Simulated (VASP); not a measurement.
Input of a VASP 6.6.1 run:

The input INCAR:

```
PREC     = Accurate       # precision mode
ENCUT    = 400            # plane-wave cutoff, eV
EDIFF    = 1E-6           # SCF threshold, eV
ISMEAR   = 1              # smearing method
SIGMA    = 0.1            # smearing width, eV
LREAL    = False          # projectors in reciprocal space
LASPH    = True           # aspherical terms in the spheres
NELM     = 120            # most SCF steps
ALGO     = Normal         # electronic algorithm
ISIF     = 2              # what is computed and relaxed
LWAVE    = False          # write WAVECAR
LCHARG   = True           # write CHGCAR
LDIPOL   = True         
IDIPOL   = 3            
DIPOL    = 0.5 0.5 0.500
GGA      = PS             # functional
LELF     = True           # ELF
LVHAR    = True         
LVACPOTAV= True         
NBANDS   = 10             # bands
GGA_COMPAT= False        
NELMDL   = -8
```

Contents of KPOINTS:

```
regular mesh
0
Gamma
  13 13 1
```

File POSCAR:

```
Al
1.0
    2.8389975700      0.0000000000      0.0000000000
    1.4194987850      2.4586440170      0.0000000000
    0.0000000000      0.0000000000     18.3180318090
Al
2
Direct
    0.6666666667      0.6666666667      0.4367281422
    0.0000000000      0.0000000000      0.5632718578
```

Potentials or basis: VASP PAW PBE potentials, release 64 (Al).

Run with:

```console
$ cat potpaw_PBE.64/Al/POTCAR > POTCAR
$ mpirun -np 1 vasp_std > vasp.out
```

(1) Estimate the band gap on the k mesh.

(2) What does it give for the largest force?

Results:

(1) zero (bands 3 and 4 overlap by 1.32 eV).

(2) 0.294 eV/Å.

Caveat: the PAW data sets were made with another functional, which shifts forces and pressure a little.

Timing: the PBEsol single point behind this (2 atoms in its input) took 58 s of wall time on one MPI rank of Intel Xeon 8481C. The host was shared with other jobs, which can slow a run.
